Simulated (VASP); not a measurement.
# Cu14Ge in VASP: single point with r2SCAN

Aim: the single point of Cu14Ge with r2SCAN.

All numbers are computed with VASP 6.6.1; they aren't measurements. Logs are shortened: lines on timing, memory, paths and dates and some standing lists are left out, and cuts for length are marked.

## Step 1: The cell of the first run

The cell holds a slab with vacuum, 15 atoms: a = 4.383 Å, b = 4.383 Å, c = 20.265 Å, α = 90.00°, β = 90.00°, γ = 120.00°.

## Step 2: Single point, r2SCAN

Input file POSCAR:

```
Cu14Ge
1.0
    3.7959364587      2.1915849363      0.0000000000
   -3.7959364587      2.1915849363      0.0000000000
    0.0000000000      0.0000000000     20.2650226295
Cu Ge
14 1
Direct
    0.0004434635      0.0000000000      0.2943109107
    0.3328898699      0.6662232032      0.2943109107
    0.6666666667      0.3337767968      0.2943109107
    0.3329957798      1.0000000000      0.3952235556
    0.6666666667      0.6663291132      0.3952235556
    0.0003375535      0.3336708868      0.3952235556
    1.0000000000      0.6666666667      0.4999990870
    0.3333333333      0.3333333333      0.4999990870
    1.0003374401      1.0000000000      0.6047744373
    0.3329958932      0.6663292266      0.6047744373
    0.6666666667      0.3336707734      0.6047744373
    0.3328898998      1.0000000000      0.7056871581
    0.6666666667      0.6662232332      0.7056871581
    1.0004434335      0.3337767668      0.7056871581
    0.6666666667      1.0000000000      0.4999988006
```

Input file INCAR.step1:

```
SYSTEM = Cu14Ge
ALGO = Normal ; DIPOL = 0.5 0.5 0.500
EDIFF = 1E-5 ; ENCUT = 580
GGA = PE ; GGA_COMPAT = .False.
IDIPOL = 3 ; ISMEAR = 1
LASPH = .True. ; LCHARG = .False.
LDIPOL = .True. ; LREAL = .False.
LWAVE = .True. ; NBANDS = 97
NELM = 120 ; NELMDL = -8
PREC = Accurate ; SIGMA = 0.1
```

Input file INCAR.step2:

```
SYSTEM = Cu14Ge
ALGO = Normal ; DIPOL = 0.5 0.5 0.500
EDIFF = 1E-6 ; ENCUT = 580
GGA_COMPAT = .False. ; IDIPOL = 3
ISIF = 2 ; ISMEAR = 1
ISTART = 1 ; LASPH = .True.
LCHARG = .True. ; LDIPOL = .True.
LELF = .True. ; LMIXTAU = .True.
LREAL = .False. ; LVACPOTAV = .True.
LVHAR = .True. ; LWAVE = .False.
METAGGA = R2SCAN ; NBANDS = 97
NELM = 120 ; PREC = Accurate
SIGMA = 0.1
```

Input file KPOINTS:

```
k-points
0
Gamma
  9 9 1
  0 0 0
```

Potentials or basis: VASP PAW PBE potentials, release 64 (Cu, Ge_d).

Started as:

```sh
cat potpaw_PBE.64/Cu/POTCAR potpaw_PBE.64/Ge_d/POTCAR > POTCAR
cp INCAR.step1 INCAR
mpirun -np 1 vasp_std > vasp.out
cp INCAR.step2 INCAR
mpirun -np 1 vasp_std > vasp.out
```

OUTCAR:

```text
SYSTEM = Cu14Ge
   EDIFF = 1E-6
   ENCUT = 580
   ISIF = 2
   ISMEAR = 1
   ISTART = 1
   LASPH = .True.
   LREAL = .False.
   METAGGA = R2SCAN
   NELM = 120
   PREC = Accurate

 ion  position               nearest neighbor table
   1  0.000  0.000  0.294-   4 2.51   6 2.51   5 2.51   2 2.53   2 2.53   3 2.53   3 2.53   3 2.53
                             2 2.53
   2  0.333  0.666  0.294-   6 2.51   5 2.51   4 2.51   3 2.53   1 2.53   1 2.53   3 2.53   1 2.53
                             3 2.53
   3  0.667  0.334  0.294-   5 2.51   6 2.51   4 2.51   2 2.53   2 2.53   1 2.53   1 2.53   1 2.53
                             2 2.53
   4  0.333  0.000  0.395-   1 2.51   2 2.51   3 2.51   6 2.53   5 2.53   6 2.53   5 2.53   5 2.53
                             6 2.53   8 2.58   7 2.58  15 2.58
   5  0.667  0.666  0.395-   3 2.51   2 2.51   1 2.51   4 2.53   6 2.53   6 2.53   4 2.53   6 2.53
                             4 2.53   7 2.58   8 2.58  15 2.58
   6  0.000  0.334  0.395-   2 2.51   1 2.51   3 2.51   4 2.53   5 2.53   5 2.53   4 2.53   5 2.53
                             4 2.53   8 2.58   7 2.58  15 2.58
   7  0.000  0.667  0.500-  15 2.53   8 2.53   8 2.53   8 2.53  15 2.53  15 2.53  10 2.58   9 2.58
                            11 2.58   5 2.58   4 2.58   6 2.58
   8  0.333  0.333  0.500-   7 2.53  15 2.53   7 2.53  15 2.53   7 2.53  15 2.53   9 2.58  10 2.58
                            11 2.58   6 2.58   4 2.58   5 2.58
   9  0.000  0.000  0.605-  12 2.51  14 2.51  13 2.51  10 2.53  11 2.53  11 2.53  10 2.53  11 2.53
                            10 2.53   7 2.58   8 2.58  15 2.58
  10  0.333  0.666  0.605-  14 2.51  12 2.51  13 2.51   9 2.53  11 2.53   9 2.53  11 2.53  11 2.53
                             9 2.53   7 2.58   8 2.58  15 2.58
  11  0.667  0.334  0.605-  13 2.51  14 2.51  12 2.51  10 2.53   9 2.53   9 2.53  10 2.53   9 2.53
                            10 2.53   7 2.58   8 2.58  15 2.58
  12  0.333  0.000  0.706-   9 2.51  10 2.51  11 2.51  14 2.53  13 2.53  14 2.53  13 2.53  13 2.53
                            14 2.53
  13  0.667  0.666  0.706-  11 2.51   9 2.51  10 2.51  12 2.53  14 2.53  14 2.53  12 2.53  14 2.53
                            12 2.53
  14  0.000  0.334  0.706-  10 2.51   9 2.51  11 2.51  12 2.53  13 2.53  13 2.53  12 2.53  13 2.53
                            12 2.53
  15  0.667  0.000  0.500-   7 2.53   8 2.53   8 2.53   7 2.53   8 2.53   7 2.53   5 2.58   6 2.58
                             4 2.58   9 2.58  11 2.58  10 2.58

  LATTYP: Found a hexagonal cell.
 ALAT       =     4.3831698725
 C/A-ratio  =     4.6233714911

  Lattice vectors:

 A1 = (   3.7959364587,   2.1915849363,   0.0000000000)
 A2 = (  -3.7959364587,   2.1915849363,   0.0000000000)
 A3 = (   0.0000000000,   0.0000000000,  20.2650226295)

Analysis of symmetry for initial positions (statically):
=====================================================================
 Subroutine PRICEL returns:
[... 166 lines left out ...]
   IVDW    =     0    specifies the selected vdW correction
   LEPSILON=     F    determine dielectric tensor
   LRPA    =     F    only Hartree local field effects (RPA)
 non-spin polarized calculation
 Methfessel and Paxton  Order N= 1 SIGMA  =   0.10
  energy-cutoff  :      580.00
  volume of cell :      337.17
 maximum number of plane-waves:     10741
 NGX is ok and might be reduce to    36

 number of electron     167.9999900 magnetization

 dipolmoment           0.000000      0.000000      0.001227 electrons x Angstroem

 Free energy of the ion-electron system (eV)
  ---------------------------------------------------
  ext. energy  EPLUGINS =         0.00000000
  ---------------------------------------------------
  free energy    TOTEN  =      -162.11617808 eV

  energy without entropy =     -162.11278461  energy(sigma->0) =     -162.11504693

 E-fermi :   1.8447     XC(G=0):  -8.0214

 val. band max:        1.7983708028   @ k =   0.3333   0.2222   0.0000
 cond. band min:       1.8707448825   @ k =   0.3333   0.1111   0.0000
 fundamental gap:      0.0723740797
 Fermi energy:         1.8446803619

 k-point     1 :       0.0000    0.0000    0.0000
  band No.  band energies     occupation
      1     -23.7381      2.00000
      2     -23.7269      2.00000
      3     -23.7269      2.00000
      4     -23.7161      2.00000
      5     -23.7161      2.00000
      6     -10.2535      2.00000
[... 1177 lines left out ...]
     95       7.4321      0.00000
     96       7.4321      0.00000
 [bands above 96 left out]

------------------------ aborting loop because EDIFF is reached ----------------------------------------

  FORCE on cell =-STRESS in cart. coord.  units (eV):
  Direction    XX          YY          ZZ          XY          YZ          ZX
  --------------------------------------------------------------------------------------
  -------------------------------------------------------------------------------------
  Total       -1.3608192     -1.3608192      0.2624389      0.0000000     -0.0000000      0.0000000
  in kB       -6.4663122     -6.4663122      1.2470516      0.0000000     -0.0000000      0.0000000
  external PRESSURE =      -3.8951909 kB  Pullay stress =       0.0000000 kB

 VOLUME and BASIS-vectors are now :
 -----------------------------------------------------------------------------
  energy-cutoff  :      580.00
  volume of cell :      337.17
      direct lattice vectors                 reciprocal lattice vectors
     3.795936459  2.191584936  0.000000000     0.131719802  0.228145390  0.000000000
    -3.795936459  2.191584936  0.000000000    -0.131719802  0.228145390  0.000000000
     0.000000000  0.000000000 20.265022629     0.000000000  0.000000000  0.049346108

 POSITION                                       TOTAL-FORCE (eV/Angst)
 -----------------------------------------------------------------------------------
      0.00168      0.00097      5.96422        -0.000445     -0.000257     -0.018824
     -1.26531      2.18964      5.96422         0.000000      0.000514     -0.018824
      1.26363      2.19256      5.96422         0.000445     -0.000257     -0.018824
      1.26403      0.72979      8.00921        -0.001222     -0.000706      0.003808
      0.00128      2.92137      8.00921         0.001222     -0.000706      0.003808
     -1.26531      0.73201      8.00921         0.000000      0.001411      0.003808
     -2.53062      1.46106     10.13249         0.000000     -0.000000      0.000000
      0.00000      1.46106     10.13249         0.000000     -0.000000      0.000000
      0.00128      0.00074     12.25577         0.001222      0.000706     -0.003808
     -1.26531      2.19011     12.25577         0.000000     -0.001411     -0.003808
      1.26403      2.19232     12.25577        -0.001222      0.000706     -0.003808
      1.26363      0.72956     14.30077         0.000445      0.000257      0.018824
      0.00168      2.92114     14.30077        -0.000445      0.000257      0.018824
     -1.26531      0.73247     14.30077         0.000000     -0.000514      0.018824
      2.53062      1.46106     10.13249         0.000000     -0.000000      0.000000
 -----------------------------------------------------------------------------------
    total drift:                                0.000000      0.000000      0.252226

  FREE ENERGIE OF THE ION-ELECTRON SYSTEM (eV)
  ---------------------------------------------------
  free  energy   TOTEN  =      -162.1161780848 eV

  energy  without entropy=     -162.1127846057  energy(sigma->0) =     -162.11504693

 vacuum level on the upper side and lower side of the slab         6.772         6.758
```

OSZICAR.step1:

```text
N       E                     dE             d eps       ncg     rms          rms(c)
DAV:   1     0.190203211368E+04    0.19020E+04   -0.77918E+04  2440   0.307E+03
DAV:   2     0.301015670188E+03   -0.16010E+04   -0.15602E+04  2328   0.731E+02
DAV:   3    -0.380988915478E+02   -0.33911E+03   -0.32432E+03  2352   0.303E+02
[... 16 lines left out ...]
DAV:  20    -0.537636307528E+02   -0.19294E-03   -0.86290E-05  2611   0.154E-01    0.152E-02
DAV:  21    -0.537637718824E+02   -0.14113E-03   -0.28606E-05  1994   0.106E-01    0.981E-03
DAV:  22    -0.537638663623E+02   -0.94480E-04   -0.27397E-05  1866   0.596E-02    0.582E-03
DAV:  23    -0.537638958069E+02   -0.29445E-04   -0.68906E-06  1557   0.279E-02    0.328E-03
DAV:  24    -0.537638996030E+02   -0.37961E-05   -0.22830E-06  1488   0.170E-02
   1 F= -.53763900E+02 E0= -.53763033E+02  d E =-.260009E-02
```

Wall time 68 min (1 thread of Intel Xeon 8259CL, shared host); peak memory 0.73 GiB.

Results:

```yaml
Free_energy: -162.1162 eV
Largest_force: 0.019 eV/Å
Band_gap_on_the_k_mesh: zero (bands 84 and 85 overlap by 1.99 eV)
```

Forces in eV/Å, atoms in the order of the input:
```
Cu   0.000  0.000 -0.019
Cu   0.000  0.001 -0.019
Cu   0.000  0.000 -0.019
Cu  -0.001 -0.001  0.004
Cu   0.001 -0.001  0.004
Cu   0.000  0.001  0.004
Cu   0.000  0.000  0.000
Cu   0.000  0.000  0.000
Cu   0.001  0.001 -0.004
Cu   0.000 -0.001 -0.004
Cu  -0.001  0.001 -0.004
Cu   0.000  0.000  0.019
Cu   0.000  0.000  0.019
Cu   0.000 -0.001  0.019
Ge   0.000  0.000  0.000
```

Caveat: the PAW data sets were made with another functional, which shifts forces and pressure a little.

The gap in the log of VASP goes by the Fermi energy; the results here count the filled bands.